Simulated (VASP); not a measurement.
# SiS3: relaxation of cell and atoms with PBE

Crystal: SiS3.

```
CELL_PARAMETERS angstrom
3.08158 1.77915 5.18595
-3.08158 1.77915 5.18595
0.00000 -3.55831 5.18595
ATOMIC_POSITIONS crystal
Si 0.50000 0.50000 0.50000
Si 0.00000 0.00000 0.00000
S 0.17750 0.32250 0.75000
S 0.75000 0.17750 0.32250
S 0.32250 0.75000 0.17750
S 0.82250 0.67750 0.25000
S 0.25000 0.82250 0.67750
S 0.67750 0.25000 0.82250
```

* Program: VASP 6.6.1
* Task: relaxation of cell and atoms
* Functional: PBE
* Potentials or basis: VASP PAW PBE potentials, release 64 (Si, S)
* Cutoff: 500 eV
* k mesh: 3 × 3 × 3
* Occupations: gaussian, width 0.1 eV
* Spin: no spin polarisation
* Dipole correction: no
* Further INCAR settings: ALGO = Normal; EDIFF = 1e-07; IBRION = 2; EDIFFG = -0.04; NSW = 90; ISIF = 3

```json
{"Relaxed volume": "17.34 Å³/atom", "Relaxed cell": "a = 5.734 Å, b = 5.734 Å, c = 5.734 Å, α = 61.81°, β = 61.81°, γ = 61.81°", "Space group after relaxing (to 0.05 Å)": "R-3c (No. 167)", "Energy gained by relaxing": "236.7 meV/atom", "Ionic steps": "32", "Pressure after relaxing": "0.0 GPa", "Largest force after relaxing": "0.009 eV/Å", "Band gap on the k mesh": "zero (band 22 reaches 6.69 eV, above the bottom of band 23 at 5.92 eV)"}
```

Forces on the atoms (eV/Å):
```
Si   0.000  0.000  0.000
Si   0.000  0.000  0.000
S    0.009  0.000  0.000
S   -0.004  0.007  0.000
S   -0.004 -0.007  0.000
S   -0.009  0.000  0.000
S    0.004 -0.007  0.000
S    0.004  0.007  0.000
```

Stress tensor (GPa, compression positive):
```
-0.05  0.00  0.00
 0.00 -0.05  0.00
 0.00  0.00  0.21
```

Step by step:
```
step  energy change (eV)  largest force (eV/Å)  pressure (GPa)  volume (Å³)
   1              0.0000                0.4601            1.30       170.60
   2             -0.0669                0.3655           -0.75       174.92
   3             -0.0767                0.3127           -1.75       177.28
   4             -0.1300                0.3064           -1.93       176.87
   5             -0.3132                0.2735           -2.55       175.62
   6             -0.6500                0.1587           -3.89       172.88
   7             -0.9787                0.0639           -6.58       166.50
   8             -1.0190                0.0795           -6.43       164.99
   9             -1.1061                0.1446           -5.92       160.48
  10             -1.0976                0.3145           -4.46       151.61
  11             -1.1352                0.2173           -5.33       156.44
  12             -1.2207                0.1561           -4.59       154.71
  13             -1.4091                0.0445           -2.05       149.58
  14             -1.4244                0.5276            4.67       139.55
  15             -1.4833                0.2778            1.09       144.40
  16             -1.5141                0.2841            0.90       144.64
  17             -1.5907                0.3052            0.35       145.30
  18             -1.6807                0.3547           -0.62       146.45
  19             -1.6591                0.3195           -2.19       147.96
  20             -1.6997                0.3737           -1.34       147.22
  21             -1.7605                0.3688           -0.60       144.48
  22             -1.8115                0.2968            1.13       139.10
  23             -1.8556                0.0350           -1.03       140.77
  24             -1.8556                0.0314           -1.07       140.80
  25             -1.8750                0.0215            0.09       138.07
  26             -1.8753                0.0294            0.25       137.71
  27             -1.8808                0.0713           -0.06       138.08
  28             -1.8830                0.1090           -0.36       138.44
  29             -1.8864                0.0991           -0.07       138.04
  30             -1.8873                0.0874            0.19       137.70
  31             -1.8898                0.0685            0.14       137.94
  32             -1.8933                0.0086            0.04       138.69
```

Final structure:
```
Si S
1.0
     2.94492    1.70025    4.61637
    -2.94492    1.70025    4.61637
     0.00000   -3.40050    4.61637
Si S
2 6
Direct
  0.50000 0.50000 0.50000
  0.00000 0.00000 0.00000
  0.07110 0.42890 0.75000
  0.75000 0.07110 0.42890
  0.42890 0.75000 0.07110
  0.92890 0.57110 0.25000
  0.25000 0.92890 0.57110
  0.57110 0.25000 0.92890
```

Levels at points of the mesh, in eV from the Fermi level:
```tsv
k point	band 18	band 19	band 20	band 21	band 22	band 23	band 24	band 25
(0.00, 0.00, 0.00)	-0.64	-0.64	-0.19	-0.19	0.55	0.55	1.80	2.46
```

It took 8.9 min on 1 thread of Intel(R) Xeon(R) 6975P-C (Granite Rapids), with other jobs on the host, peak memory 0.32 GiB.

Caveat: the k points lie up to 0.44 Å⁻¹ apart in the final cell; the volume moved by over 15 % at a fixed basis, so the end points are rough.
